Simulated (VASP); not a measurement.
Runs of VASP 6.6.1 on GaP. The structure is that of space group F-43m (No. 216), or close to it. The cells are those of the table. 

```tsv
cell	gap on the mesh (eV)	pressure (GPa)
a = 3.577 Å, angles 60.0°, 2 atoms	0.96	26.2
a = 3.802 Å, angles 60.0°, 2 atoms	1.39	0.8
a = 3.904 Å, angles 60.0°, 2 atoms	1.32	(b)
a = 3.748 Å, angles 60.0°, 2 atoms	(a)	5.2
a = 3.636 Å, angles 60.0°, 2 atoms	1.10	(c)
```

Alike in all rows: level LDA; potentials or basis VASP PAW LDA potentials, release 64 (Ga_d, P); no spin polarisation; k mesh 10 × 10 × 10; cutoff (eV) 500; smearing gaussian 0.01 eV.

Problem. Fill in the values left out.

Solution. (a) 1.31; (b) -5.4; (c) 17.6.

Caveats: the cell stands under pressure (at least some runs); the cell stands under tension (at least some runs).

A k mesh can miss the band edges, and the runs leave out spin-orbit coupling on Ga.

Run times: 5 timed runs behind this (LDA single point; inputs of 2 atoms) needed 9.4 to 11 s of wall time each (median 10 s), on one MPI rank of Intel Xeon 8481C. Launch command: `mpirun -np 1 vasp_std > vasp.out`. The hosts were shared with other jobs.
